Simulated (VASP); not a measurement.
# GaN in VASP: notebook

The runs below take GaN through single point, with r2SCAN.

Everything below comes from runs of VASP 6.6.1. Logs are shortened: lines on timing, memory, paths and dates and some standing lists are left out, and cuts for length are marked.

## 1. The cell of the first run

It takes space group I-4m2 (No. 119, tetragonal). Conventional cell: a = 3.107 Å, b = 3.107 Å, c = 4.507 Å, α = 90.00°, β = 90.00°, γ = 90.00°. Within 2.5 Å of Ga (site symmetry -4m2) lie 4 N at 1.92 Å. Within 2.5 Å of N (site symmetry -4m2) lie 4 Ga at 1.92 Å.

## 2. Single point, r2SCAN (strain -0.025 along x and y, +0.000 along z)

The input, POSCAR:

```
GaN
1.0
    0.0000000000      2.1971630923      2.2535006075
    2.1971630923      0.0000000000      2.2535006075
    2.1971630923      2.1971630923      0.0000000000
Ga N
1 1
Direct
    0.0000000000      0.0000000000      0.0000000000
    0.7500000000      0.7500000000      0.7500000000
```

The input, INCAR.step1:

```
ALGO = Normal
EDIFF = 1E-5
ENCUT = 1460
GGA = PE
GGA_COMPAT = False
ISMEAR = 0
LASPH = True
LCHARG = False
LREAL = False
LWAVE = True
NBANDS = 16
NELM = 120
PREC = Accurate
SIGMA = 0.05
```

The input, INCAR.step2:

```
ALGO = Normal
EDIFF = 1E-6
ENCUT = 1460
GGA_COMPAT = False
ISIF = 2
ISMEAR = 0
ISTART = 1
LASPH = True
LCHARG = False
LMIXTAU = True
LREAL = False
LWAVE = False
METAGGA = R2SCAN
NBANDS = 16
NELM = 120
PREC = Accurate
SIGMA = 0.05
```

The input, KPOINTS:

```
k-points
0
Gamma
  10 10 10
```

Potentials or basis: VASP PAW PBE potentials, release 64 (Ga_d, N_h).

Launch:

```sh
cat potpaw_PBE.64/Ga_d/POTCAR potpaw_PBE.64/N_h/POTCAR > POTCAR
cp INCAR.step1 INCAR
mpirun -np 1 vasp_std > vasp.out
cp INCAR.step2 INCAR
mpirun -np 1 vasp_std > vasp.out
```

OUTCAR:

```text
EDIFF = 1E-6
   ENCUT = 1460
   ISIF = 2
   ISMEAR = 0
   ISTART = 1
   LASPH = True
   LREAL = False
   METAGGA = R2SCAN
   NELM = 120
   PREC = Accurate

 ion  position               nearest neighbor table
   1  0.000  0.000  0.000-   2 1.92   2 1.92   2 1.92   2 1.92
   2  0.750  0.750  0.750-   1 1.92   1 1.92   1 1.92   1 1.92

  LATTYP: Found a body centered tetragonal cell.
 ALAT       =     3.1072578439
 C/A-ratio  =     1.4504754486

  Lattice vectors:

 A1 = (  -2.1971630923,   0.0000000000,   2.2535006075)
 A2 = (   2.1971630923,   0.0000000000,   2.2535006075)
 A3 = (   0.0000000000,   2.1971630923,  -2.2535006075)

Analysis of symmetry for initial positions (statically):
=====================================================================
 Subroutine PRICEL returns:
 Original cell was already a primitive cell.

 Routine SETGRP: Setting up the symmetry group for a
 body centered tetragonal supercell.

 Subroutine GETGRP returns: Found  8 space group operations
 (whereof  8 operations were pure point group operations)
 out of a pool of 16 trial point group operations.

The static configuration has the point symmetry D_2d.

Analysis of symmetry for dynamics (positions and initial velocities):
=====================================================================
 Subroutine PRICEL returns:
 Original cell was already a primitive cell.

 Routine SETGRP: Setting up the symmetry group for a
 body centered tetragonal supercell.

 Subroutine GETGRP returns: Found  8 space group operations
 (whereof  8 operations were pure point group operations)
 out of a pool of 16 trial point group operations.

The dynamic configuration has the point symmetry D_2d.

 Subroutine INISYM returns: Found  8 space group operations
 (whereof  8 operations are pure point group operations),
 and found     1 'primitive' translations

----------------------------------------------------------------------------------------

                                     Primitive cell

  volume of cell :      21.7577

  direct lattice vectors                    reciprocal lattice vectors
     0.000000000  2.197163092  2.253500607    -0.227566175  0.227566175  0.221877020
     2.197163092  0.000000000  2.253500607     0.227566175 -0.227566175  0.221877020
     2.197163092  2.197163092  0.000000000     0.227566175  0.227566175 -0.221877020

  length of vectors
     3.147346603  3.147346603  3.107257844     0.390899143  0.390899143  0.390899143

  position of ions in fractional coordinates (direct lattice)
     0.000000000  0.000000000  0.000000000
     0.750000000  0.750000000  0.750000000

  ion indices of the primitive-cell ions
   primitive index   ion index
                 1           1
                 2           2

----------------------------------------------------------------------------------------

 KPOINTS: k-points

Automatic generation of k-mesh.
 Grid dimensions read from file:
 generate k-points for:   10   10   10

 Generating k-lattice:

  Cartesian coordinates                     Fractional coordinates (reciprocal lattice)
    -0.022756617  0.022756617  0.022187702     0.100000000 -0.000000000  0.000000000
     0.022756617 -0.022756617  0.022187702    -0.000000000  0.100000000  0.000000000
     0.022756617  0.022756617 -0.022187702     0.000000000  0.000000000  0.100000000

  Length of vectors
     0.039089914  0.039089914  0.039089914

  Shift w.r.t. Gamma in fractional coordinates (k-lattice)
     0.000000000  0.000000000  0.000000000

 Subroutine IBZKPT returns following result:
 ===========================================

 Found    102 irreducible k-points:

 Following reciprocal coordinates:
            Coordinates               Weight
  0.000000  0.000000  0.000000      1.000000
  0.100000 -0.000000  0.000000      8.000000
  0.200000 -0.000000  0.000000      8.000000
  0.300000 -0.000000  0.000000      8.000000
  0.400000 -0.000000  0.000000      8.000000
  0.500000 -0.000000  0.000000      4.000000
[... 16 lines left out ...]
  0.300000  0.300000  0.000000      2.000000
  0.400000  0.300000  0.000000      8.000000
 [... further k-points ...]
   k-points           NKPTS =    102   k-points in BZ     NKDIM =    102   number of bands    NBANDS=     16
   number of dos      NEDOS =    301   number of ions     NIONS =      2
   total plane-waves  NPLWV =  64000
   dimension x,y,z NGX =    40 NGY =   40 NGZ =   40
   dimension x,y,z NGXF=    80 NGYF=   80 NGZF=   80
   ions per type =               1   1
   NGX,Y,Z   is equivalent  to a cutoff of  21.13, 21.13, 21.40 a.u.
   NGXF,Y,Z  is equivalent  to a cutoff of  42.26, 42.26, 42.80 a.u.
 SYSTEM =  unknown system
   PREC   = accura    normal or accurate (medium, high low for compatibility)
   ISTART =      1    job   : 0-new  1-cont  2-samecut
   ICHARG =      0    charge: 1-file 2-atom 10-const
   ISPIN  =      1    spin polarized calculation?
   LNONCOLLINEAR =      F non collinear calculations
   LSORBIT =      F    spin-orbit coupling
   LASPH  =      T    aspherical Exc in radial PAW
   ENCUT  = 1460.0 eV 107.31 Ry   10.36 a.u.   9.81  9.81  9.68*2*pi/ulx,y,z
   NELM   =    120;   NELMIN=  2; NELMDL=  0     # of ELM steps
   EDIFF  = 0.1E-05   stopping-criterion for ELM
   LREAL  =      F    real-space projection
   EDIFFG = 0.1E-04   stopping-criterion for IOM
   NSW    =      0    number of steps for IOM
   IBRION =     -1    ionic relax: 0-MD 1-quasi-New 2-CG
   NFREE  =      0    steps in history (QN), initial steepest desc. (CG)
   ISIF   =      2    stress and relaxation
   ISYM   =      2    0-nonsym 1-usesym 2-fastsym
   POTIM  = 0.5000    time-step for ionic-motion
   TEBEG  =    0.0;   TEEND  =   0.0 temperature during run
   PSTRESS=    0.0 pullay stress
   NELECT =      18.0000    total number of electrons
   NUPDOWN=      -1.0000    fix difference up-down
   EMIN   =  10.00;   EMAX   =-10.00  energy-range for DOS
   EFERMI =   0.00;   METHOD = LEGACY
   ISMEAR =     0;   SIGMA  =   0.05  broadening in eV -4-tet -1-fermi 0-gaus
   EFERMI_NEDOS =   21; number of points for ismear=-14 and -15
   IALGO  =     38    algorithm
   IMIX   =      4    mixing-type and parameters
     AMIX     =   0.40;   BMIX     =  1.00
     AMIX_MAG =   1.60;   BMIX_MAG =  1.00
  volume/ion in A,a.u.               =      10.88        73.41
  Fermi-wavevector in a.u.,A,eV,Ry     =   1.536839  2.904204 32.135229  2.361873
  Thomas-Fermi vector in A             =   2.643431
   LORBIT       =      0    0 simple, 1 ext, 2 COOP (PROOUT), +10 PAW based schemes
   METAGGA = R2SCAN    functional components
   LHFCALC =     F    Hartree Fock is set to
   AEXX    =    0.0000 exact exchange contribution
   IVDW    =     0    specifies the selected vdW correction
   LEPSILON=     F    determine dielectric tensor
   LRPA    =     F    only Hartree local field effects (RPA)
 non-spin polarized calculation
 Gauss-broadening in eV      SIGMA  =   0.05
  energy-cutoff  :     1460.00
  volume of cell :       21.76
 maximum number of plane-waves:      2778
   NGX = 19   NGY = 19   NGZ = 19

 number of electron      18.0000001 magnetization

 Free energy of the ion-electron system (eV)
  ---------------------------------------------------
  ext. energy  EPLUGINS =         0.00000000
  ---------------------------------------------------
  free energy    TOTEN  =       -21.86031573 eV

  energy without entropy =      -21.86031573  energy(sigma->0) =      -21.86031573

 E-fermi :   6.2244     XC(G=0): -12.9287

 val. band max:        5.9349983728   @ k =   0.0000   0.0000   0.0000
 cond. band min:       8.3464683559   @ k =   0.0000   0.0000   0.0000
 fundamental gap:      2.4114699832
 Fermi energy:         6.2244203452

 k-point     1 :       0.0000    0.0000    0.0000
  band No.  band energies     occupation
      1     -11.2883      2.00000
      2      -8.0082      2.00000
      3      -7.9785      2.00000
      4      -7.9785      2.00000
      5      -7.5815      2.00000
      6      -7.5787      2.00000
[... 8 lines left out ...]
     15      25.4462      0.00000
     16      26.3409      0.00000

 k-point     2 :       0.1000   -0.0000    0.0000
  band No.  band energies     occupation
      1     -11.1666      2.00000
      2      -7.9866      2.00000
      3      -7.9621      2.00000
      4      -7.9461      2.00000
      5      -7.5822      2.00000
      6      -7.5809      2.00000
[... 8 lines left out ...]
     15      24.8660      0.00000
     16      24.9344      0.00000

 k-point     3 :       0.2000   -0.0000    0.0000
  band No.  band energies     occupation
      1     -10.8504      2.00000
      2      -7.9443      2.00000
      3      -7.9234      2.00000
      4      -7.7949      2.00000
      5      -7.5820      2.00000
      6      -7.5782      2.00000
[... 8 lines left out ...]
     15      23.9037      0.00000
     16      23.9427      0.00000

 k-point     4 :       0.3000   -0.0000    0.0000
  band No.  band energies     occupation
      1     -10.4845      2.00000
      2      -7.9086      2.00000
      3      -7.8870      2.00000
      4      -7.5706      2.00000
      5      -7.5622      2.00000
      6      -7.4149      2.00000
[... 8 lines left out ...]
     15      24.4138      0.00000
     16      24.4211      0.00000

 k-point     5 :       0.4000   -0.0000    0.0000
  band No.  band energies     occupation
      1     -10.2336      2.00000
      2      -7.8918      2.00000
      3      -7.8692      2.00000
      4      -7.5486      2.00000
      5      -7.5330      2.00000
      6      -6.8138      2.00000
[... 8 lines left out ...]
     15      25.9993      0.00000
     16      26.1155      0.00000

 k-point     6 :       0.5000   -0.0000    0.0000
  band No.  band energies     occupation
      1     -10.1527      2.00000
      2      -7.8882      2.00000
      3      -7.8653      2.00000
      4      -7.5370      2.00000
      5      -7.5192      2.00000
      6      -6.4411      2.00000
[... 8 lines left out ...]
     15      27.2253      0.00000
     16      27.3529      0.00000

 k-point     7 :       0.1000    0.1000    0.0000
  band No.  band energies     occupation
      1     -11.1310      2.00000
      2      -7.9756      2.00000
      3      -7.9477      2.00000
      4      -7.9477      2.00000
      5      -7.5952      2.00000
      6      -7.5708      2.00000
[... 8 lines left out ...]
     15      26.5959      0.00000
     16      27.0278      0.00000

 k-point     8 :       0.2000    0.1000    0.0000
  band No.  band energies     occupation
      1     -10.8838      2.00000
      2      -7.9400      2.00000
      3      -7.9081      2.00000
      4      -7.8482      2.00000
      5      -7.6001      2.00000
      6      -7.5640      2.00000
[... 8 lines left out ...]
     15      26.0002      0.00000
     16      26.0537      0.00000

 k-point     9 :       0.3000    0.1000    0.0000
  band No.  band energies     occupation
      1     -10.5372      2.00000
      2      -7.9077      2.00000
      3      -7.8673      2.00000
      4      -7.6456      2.00000
      5      -7.5531      2.00000
      6      -7.4890      2.00000
[... 8 lines left out ...]
     15      25.0176      0.00000
     16      25.9529      0.00000
[... 172 lines left out ...]
 k-point    19 :       0.5000    0.2000    0.0000
  band No.  band energies     occupation
      1     -10.0628      2.00000
      2      -7.8619      2.00000
      3      -7.7764      2.00000
      4      -7.6251      2.00000
      5      -7.5304      2.00000
      6      -6.3759      2.00000
[... 8 lines left out ...]
     15      27.5095      0.00000
     16      28.2770      0.00000

 k-point    20 :      -0.4000    0.2000    0.0000
  band No.  band energies     occupation
      1     -10.0453      2.00000
      2      -7.8683      2.00000
      3      -7.7845      2.00000
      4      -7.5894      2.00000
      5      -7.5583      2.00000
      6      -6.2132      2.00000
[... 8 lines left out ...]
     15      26.0329      0.00000
     16      27.4698      0.00000

 k-point    21 :      -0.3000    0.2000    0.0000
  band No.  band energies     occupation
      1     -10.1451      2.00000
      2      -7.8728      2.00000
      3      -7.8087      2.00000
      4      -7.5946      2.00000
      5      -7.5869      2.00000
      6      -6.6648      2.00000
[... 8 lines left out ...]
     15      25.0089      0.00000
     16      27.8438      0.00000

 k-point    22 :      -0.2000    0.2000    0.0000
  band No.  band energies     occupation
      1     -10.3642      2.00000
      2      -7.8867      2.00000
      3      -7.8539      2.00000
      4      -7.6145      2.00000
      5      -7.6102      2.00000
      6      -7.2042      2.00000
[... 8 lines left out ...]
     15      24.9522      0.00000
     16      27.8767      0.00000

 k-point    23 :       0.3000    0.3000    0.0000
  band No.  band energies     occupation
      1     -10.2755      2.00000
      2      -7.7994      2.00000
      3      -7.7522      2.00000
      4      -7.7522      2.00000
      5      -7.5249      2.00000
      6      -7.2831      2.00000
[... 8 lines left out ...]
     15      29.5884      0.00000
     16      30.4714      0.00000

 k-point    24 :       0.4000    0.3000    0.0000
  band No.  band energies     occupation
      1     -10.0971      2.00000
      2      -7.8158      2.00000
      3      -7.7096      2.00000
      4      -7.7082      2.00000
      5      -7.5152      2.00000
      6      -6.8618      2.00000
[... 8 lines left out ...]
     15      29.9905      0.00000
     16      30.2242      0.00000

 [... further k-points ...]
[... 5 lines left out ...]
  --------------------------------------------------------------------------------------
  -------------------------------------------------------------------------------------
  Total        1.6021442      1.6021442      1.1439891      0.0000000     -0.0000000     -0.0000000
  in kB      117.9776977    117.9776977     84.2403595      0.0000000     -0.0000000     -0.0000000
  external PRESSURE =     106.7319183 kB  Pullay stress =       0.0000000 kB

 VOLUME and BASIS-vectors are now :
 -----------------------------------------------------------------------------
  energy-cutoff  :     1460.00
  volume of cell :       21.76
      direct lattice vectors                 reciprocal lattice vectors
     0.000000000  2.197163092  2.253500607    -0.227566175  0.227566175  0.221877020
     2.197163092  0.000000000  2.253500607     0.227566175 -0.227566175  0.221877020
     2.197163092  2.197163092  0.000000000     0.227566175  0.227566175 -0.221877020

 POSITION                                       TOTAL-FORCE (eV/Angst)
 -----------------------------------------------------------------------------------
      0.00000      0.00000      0.00000        -0.000000     -0.000000     -0.000000
      3.29574      3.29574      3.38025         0.000000      0.000000      0.000000
 -----------------------------------------------------------------------------------
    total drift:                                0.000000      0.000000      0.000000

  FREE ENERGIE OF THE ION-ELECTRON SYSTEM (eV)
  ---------------------------------------------------
  free  energy   TOTEN  =       -21.8603157289 eV

  energy  without entropy=      -21.8603157289  energy(sigma->0) =      -21.86031573
```

Run time: 11 min. Hardware: 1 thread of Intel Xeon Platinum 8259CL at 2.50GHz (Skylake/Cascade Lake), shared host; peak memory 0.39 GiB.

Results:

```
Free energy            : -21.8603 eV
Pressure               : 10.7 GPa
Band gap on the k mesh : 2.41 eV
```

Levels at points of the mesh, in eV from the valence-band top:
```csv
k point,band 5,band 6,band 7,band 8,band 9,band 10,band 11,band 12,band 13,band 14
"(0.00, 0.00, 0.00)",-13.52,-13.51,-0.13,0.00,0.00,2.41,11.28,11.28,11.35,19.23
"(0.50, 0.00, 0.00)",-13.45,-12.38,-7.54,-1.21,-1.00,5.46,9.67,11.05,11.44,16.92
"(0.50, 0.50, 0.00)",-13.43,-12.10,-6.67,-2.87,-2.87,3.87,7.81,12.67,15.57,15.57
"(0.50, 0.00, 0.50)",-13.42,-11.96,-6.38,-3.08,-3.07,3.69,7.37,13.07,15.09,15.75
```

Caveat: the cell differs from its parent crystal (strain -0.025 along x and y, +0.000 along z); the cell stands under pressure; the PAW data sets were made with another functional, which shifts forces and pressure a little.

(Part 1 of 3 ends here.)
